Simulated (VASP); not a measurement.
# CuNi (R-3m) in VASP: single point with PBE

Aim: the single point of CuNi with PBE.

Everything below comes from runs of VASP 6.6.1. Logs are shortened: lines on timing, memory, paths and dates and some standing lists are left out, and cuts for length are marked.

## 1. The cell of the first run

Symmetry: R-3m, No. 166, trigonal system. The conventional cell has a = 2.478 Å, b = 2.478 Å, c = 12.215 Å, α = 90.00°, β = 90.00°, γ = 120.00°. Cu (site symmetry -3m) has 6 Cu at 2.48 Å and 6 Ni at 2.49 Å within 3.3 Å. Ni (site symmetry -3m) has 6 Ni at 2.48 Å and 6 Cu at 2.49 Å within 3.3 Å.

## 2. Single point, PBE, collinear spin, ferromagnetic start

File INCAR:

```
SYSTEM = CuNi
PREC     = Accurate       ! precision mode
ENCUT    = 520            ! plane-wave cutoff, eV
EDIFF    = 1E-6           ! SCF threshold, eV
ISMEAR   = -1             ! smearing method
SIGMA    = 0.05           ! smearing width, eV
LREAL    = .FALSE.        ! projectors in reciprocal space
LASPH    = .TRUE.         ! aspherical terms in the spheres
NELM     = 150            ! most SCF steps
ALGO     = Normal         ! electronic algorithm
ISIF     = 2              ! what is computed and relaxed
LWAVE    = .FALSE.        ! write WAVECAR
LCHARG   = .FALSE.        ! write CHGCAR
ISPIN    = 2              ! spin polarisation
MAGMOM   = 0.7 1.5        ! initial moments
LORBIT   = 11             ! projections on sites
LMAXMIX  = 4              ! l up to which the mixer works
GGA      = PE             ! functional
NBANDS   = 22             ! bands
```

File KPOINTS:

```
regular mesh
0
G
  14 14 14
  0 0 0
```

File POSCAR:

```
CuNi
1.0
    1.2389857026      0.7153287289      4.0715166638
   -1.2389857026      0.7153287289      4.0715166638
    0.0000000000     -1.4306574578      4.0715166638
Cu Ni
1 1
Direct
    0.0000000000      0.0000000000      0.0000000000
    0.5000000000      0.5000000000      0.5000000000
```

Potentials or basis: VASP PAW PBE potentials, release 64 (Cu, Ni).

The run is started by

```console
$ cat potpaw_PBE.64/Cu/POTCAR potpaw_PBE.64/Ni/POTCAR > POTCAR
$ mpirun -np 1 vasp_std > vasp.out
```

OUTCAR:

```text
SYSTEM = CuNi
   PREC = Accurate
   ENCUT = 520
   EDIFF = 1E-6
   ISMEAR = -1
   LREAL = .FALSE.
   LASPH = .TRUE.
   NELM = 150
   ISIF = 2
   ISPIN = 2
   LORBIT = 11
   GGA = PE

 ion  position               nearest neighbor table
   1  0.000  0.000  0.000-   2 2.49   2 2.49   2 2.49   2 2.49   2 2.49   2 2.49
   2  0.500  0.500  0.500-   1 2.49   1 2.49   1 2.49   1 2.49   1 2.49   1 2.49

  LATTYP: Found a trigonal (rhomboedric) cell.
 ALAT       =     4.3155565928
 COS(alpha) =     0.8351499994

  Lattice vectors:

 A1 = (   1.2389857026,   0.7153287289,   4.0715166638)
 A2 = (  -1.2389857026,   0.7153287289,   4.0715166638)
 A3 = (   0.0000000000,  -1.4306574578,   4.0715166638)

Analysis of symmetry for initial positions (statically):
=====================================================================
 Subroutine PRICEL returns:
 Original cell was already a primitive cell.

 Routine SETGRP: Setting up the symmetry group for a
 trigonal (rhombohedral) supercell.

 Subroutine GETGRP returns: Found 12 space group operations
 (whereof 12 operations were pure point group operations)
 out of a pool of 12 trial point group operations.

The static configuration has the point symmetry D_3d.

Analysis of symmetry for dynamics (positions and initial velocities):
=====================================================================
 Subroutine PRICEL returns:
 Original cell was already a primitive cell.

 Routine SETGRP: Setting up the symmetry group for a
 trigonal (rhombohedral) supercell.

 Subroutine GETGRP returns: Found 12 space group operations
 (whereof 12 operations were pure point group operations)
 out of a pool of 12 trial point group operations.

The dynamic configuration has the point symmetry D_3d.

Analysis of structural, dynamic, and magnetic symmetry:
=====================================================================
 Subroutine PRICEL returns:
 Original cell was already a primitive cell.

 Routine SETGRP: Setting up the symmetry group for a
 trigonal (rhombohedral) supercell.

 Subroutine GETGRP returns: Found 12 space group operations
 (whereof 12 operations were pure point group operations)
 out of a pool of 12 trial point group operations.

The overall configuration has the point symmetry D_3d.

 Subroutine INISYM returns: Found 12 space group operations
 (whereof 12 operations are pure point group operations),
 and found     1 'primitive' translations

----------------------------------------------------------------------------------------

                                     Primitive cell

  volume of cell :      21.6511

  direct lattice vectors                    reciprocal lattice vectors
     1.238985703  0.715328729  4.071516664     0.403555908  0.232993112  0.081869574
    -1.238985703  0.715328729  4.071516664    -0.403555908  0.232993112  0.081869574
     0.000000000 -1.430657458  4.071516664     0.000000000 -0.465986224  0.081869574

  length of vectors
     4.315556593  4.315556593  4.315556593     0.473123439  0.473123439  0.473123439

  position of ions in fractional coordinates (direct lattice)
     0.000000000  0.000000000  0.000000000
     0.500000000  0.500000000  0.500000000

  ion indices of the primitive-cell ions
   primitive index   ion index
                 1           1
                 2           2

----------------------------------------------------------------------------------------

 KPOINTS: regular mesh

Automatic generation of k-mesh.
 Grid dimensions read from file:
 generate k-points for:   14   14   14

 Generating k-lattice:

  Cartesian coordinates                     Fractional coordinates (reciprocal lattice)
     0.028825422  0.016642365  0.005847827     0.071428571  0.000000000  0.000000000
    -0.028825422  0.016642365  0.005847827     0.000000000  0.071428571  0.000000000
     0.000000000 -0.033284730  0.005847827     0.000000000  0.000000000  0.071428571

  Length of vectors
     0.033794531  0.033794531  0.033794531

  Shift w.r.t. Gamma in fractional coordinates (k-lattice)
     0.000000000  0.000000000  0.000000000

 Subroutine IBZKPT returns following result:
 ===========================================

 Found    288 irreducible k-points:

 Following reciprocal coordinates:
            Coordinates               Weight
  0.000000  0.000000  0.000000      1.000000
  0.071429 -0.000000 -0.000000      6.000000
  0.142857 -0.000000  0.000000      6.000000
  0.214286  0.000000 -0.000000      6.000000
  0.285714 -0.000000 -0.000000      6.000000
  0.357143 -0.000000 -0.000000      6.000000
[... 16 lines left out ...]
  0.214286  0.142857 -0.000000     12.000000
  0.285714  0.142857  0.000000     12.000000
 [... further k-points ...]
   k-points           NKPTS =    288   k-points in BZ     NKDIM =    288   number of bands    NBANDS=     22
   number of dos      NEDOS =    301   number of ions     NIONS =      2
   total plane-waves  NPLWV =  32768
   dimension x,y,z NGX =    32 NGY =   32 NGZ =   32
   dimension x,y,z NGXF=    64 NGYF=   64 NGZF=   64
   ions per type =               1   1
   NGX,Y,Z   is equivalent  to a cutoff of  12.33, 12.33, 12.33 a.u.
   NGXF,Y,Z  is equivalent  to a cutoff of  24.65, 24.65, 24.65 a.u.
 SYSTEM =  CuNi
   PREC   = accura    normal or accurate (medium, high low for compatibility)
   ISTART =      0    job   : 0-new  1-cont  2-samecut
   ICHARG =      2    charge: 1-file 2-atom 10-const
   ISPIN  =      2    spin polarized calculation?
   LNONCOLLINEAR =      F non collinear calculations
   LSORBIT =      F    spin-orbit coupling
   LASPH  =      T    aspherical Exc in radial PAW
   ENCUT  =  520.0 eV  38.22 Ry    6.18 a.u.   8.02  8.02  8.02*2*pi/ulx,y,z
   NELM   =    150;   NELMIN=  2; NELMDL= -5     # of ELM steps
   EDIFF  = 0.1E-05   stopping-criterion for ELM
   LREAL  =      F    real-space projection
   EDIFFG = 0.1E-04   stopping-criterion for IOM
   NSW    =      0    number of steps for IOM
   IBRION =     -1    ionic relax: 0-MD 1-quasi-New 2-CG
   NFREE  =      0    steps in history (QN), initial steepest desc. (CG)
   ISIF   =      2    stress and relaxation
   ISYM   =      2    0-nonsym 1-usesym 2-fastsym
   POTIM  = 0.5000    time-step for ionic-motion
   TEBEG  =    0.0;   TEEND  =   0.0 temperature during run
   PSTRESS=    0.0 pullay stress
   NELECT =      21.0000    total number of electrons
   NUPDOWN=      -1.0000    fix difference up-down
   EMIN   =  10.00;   EMAX   =-10.00  energy-range for DOS
   EFERMI =   0.00;   METHOD = LEGACY
   ISMEAR =    -1;   SIGMA  =   0.05  broadening in eV -4-tet -1-fermi 0-gaus
   EFERMI_NEDOS =   21; number of points for ismear=-14 and -15
   IALGO  =     38    algorithm
   IMIX   =      4    mixing-type and parameters
     AMIX     =   0.40;   BMIX     =  1.00
     AMIX_MAG =   1.60;   BMIX_MAG =  1.00
  volume/ion in A,a.u.               =      10.83        73.05
  Fermi-wavevector in a.u.,A,eV,Ry     =   1.620521  3.062342 35.730121  2.626090
  Thomas-Fermi vector in A             =   2.714447
   LORBIT       =     11    0 simple, 1 ext, 2 COOP (PROOUT), +10 PAW based schemes
   GGA     = PE    functional components
   LHFCALC =     F    Hartree Fock is set to
   AEXX    =    0.0000 exact exchange contribution
   IVDW    =     0    specifies the selected vdW correction
   LEPSILON=     F    determine dielectric tensor
   LRPA    =     F    only Hartree local field effects (RPA)
 spin polarized calculation
  energy-cutoff  :      520.00
  volume of cell :       21.65
 maximum number of plane-waves:       597
   NGX = 15   NGY = 15   NGZ = 15

 number of electron      20.9999995 magnetization       0.0000567

 Free energy of the ion-electron system (eV)
  ---------------------------------------------------
  ext. energy  EPLUGINS =         0.00000000
  ---------------------------------------------------
  free energy    TOTEN  =        -9.15699528 eV

  energy without entropy =       -9.14641512  energy(sigma->0) =       -9.15170520

 E-fermi :   8.8041     XC(G=0): -13.2540

 val. band max:        8.7954259162   @ k =   0.4286   0.4286   0.2143
 cond. band min:       8.8304063931   @ k =  -0.4286  -0.4286   0.2857
 fundamental gap:      0.0349804768
 Fermi energy:         8.8040571667

 spin component 1

 k-point     1 :       0.0000    0.0000    0.0000
  band No.  band energies     occupation
      1      -0.4858      1.00000
      2       3.9291      1.00000
      3       5.9161      1.00000
      4       5.9161      1.00000
      5       6.5022      1.00000
      6       6.5022      1.00000
[... 14 lines left out ...]
     21      36.3922      0.00000
     22      36.3922      0.00000

 k-point     2 :       0.0714   -0.0000   -0.0000
  band No.  band energies     occupation
      1      -0.3026      1.00000
      2       4.0362      1.00000
      3       5.8640      1.00000
      4       5.9800      1.00000
      5       6.3672      1.00000
      6       6.5190      1.00000
[... 542 lines left out ...]
 k-point    24 :       0.2857    0.1429    0.0000
  band No.  band energies     occupation
      1       1.6979      1.00000
      2       4.8411      1.00000
      3       5.3860      1.00000
      4       5.4981      1.00000
      5       6.4015      1.00000
      6       6.4375      1.00000
[... 14 lines left out ...]
     21      38.6112      0.00000
     22      38.7972      0.00000

 [... further k-points ...]

 spin component 2

 k-point     1 :       0.0000    0.0000    0.0000
  band No.  band energies     occupation
      1      -0.4860      1.00000
      2       3.9290      1.00000
      3       5.9161      1.00000
      4       5.9161      1.00000
      5       6.5022      1.00000
      6       6.5022      1.00000
[... 14 lines left out ...]
     21      36.3921      0.00000
     22      36.3921      0.00000

 k-point     2 :       0.0714   -0.0000   -0.0000
  band No.  band energies     occupation
      1      -0.3027      1.00000
      2       4.0361      1.00000
      3       5.8640      1.00000
      4       5.9800      1.00000
      5       6.3671      1.00000
      6       6.5190      1.00000
[... 542 lines left out ...]
 k-point    24 :       0.2857    0.1429    0.0000
  band No.  band energies     occupation
      1       1.6978      1.00000
      2       4.8411      1.00000
      3       5.3860      1.00000
      4       5.4980      1.00000
      5       6.4015      1.00000
      6       6.4376      1.00000
[... 14 lines left out ...]
     21      38.6111      0.00000
     22      38.7971      0.00000

 [... further k-points ...]
[... 5 lines left out ...]
  --------------------------------------------------------------------------------------
  -------------------------------------------------------------------------------------
  Total        1.1407424      1.1407424      1.1720456      0.0000000      0.0000000     -0.0000000
  in kB       84.4148296     84.4148296     86.7312586      0.0000000      0.0000000     -0.0000000
  external PRESSURE =      85.1869726 kB  Pullay stress =       0.0000000 kB

 VOLUME and BASIS-vectors are now :
 -----------------------------------------------------------------------------
  energy-cutoff  :      520.00
  volume of cell :       21.65
      direct lattice vectors                 reciprocal lattice vectors
     1.238985703  0.715328729  4.071516664     0.403555908  0.232993112  0.081869574
    -1.238985703  0.715328729  4.071516664    -0.403555908  0.232993112  0.081869574
     0.000000000 -1.430657458  4.071516664     0.000000000 -0.465986224  0.081869574

 POSITION                                       TOTAL-FORCE (eV/Angst)
 -----------------------------------------------------------------------------------
      0.00000      0.00000      0.00000         0.000000      0.000000      0.000000
      0.00000      0.00000      6.10727        -0.000000     -0.000000     -0.000000
 -----------------------------------------------------------------------------------
    total drift:                               -0.000000      0.000000     -0.000000

  FREE ENERGIE OF THE ION-ELECTRON SYSTEM (eV)
  ---------------------------------------------------
  free  energy   TOTEN  =        -9.1569952828 eV

  energy  without entropy=       -9.1464151179  energy(sigma->0) =       -9.15170520

 total charge

# of ion       s       p       d       tot
------------------------------------------
    1        0.472   0.447   9.177  10.096
    2        0.493   0.482   8.371   9.345
--------------------------------------------------
tot          0.965   0.928  17.548  19.441

 magnetization (x)

# of ion       s       p       d       tot
------------------------------------------
    1       -0.000  -0.000  -0.000  -0.000
    2       -0.000  -0.000   0.000   0.000
--------------------------------------------------
tot         -0.000  -0.000   0.000   0.000
```

It took 3.2 min on 1 thread of Intel Xeon 6975P-C (Granite Rapids), shared host; peak memory 0.36 GiB.

What came out:

| Property | Result |
| --- | --- |
| Free energy | -9.1570 eV |
| Pressure | 8.5 GPa |
| Net moment | 0.00 μB per cell |
| Valence electrons inside the program's atomic spheres | Cu 10.10; Ni 9.35 |

Caveat: the cell stands under pressure.
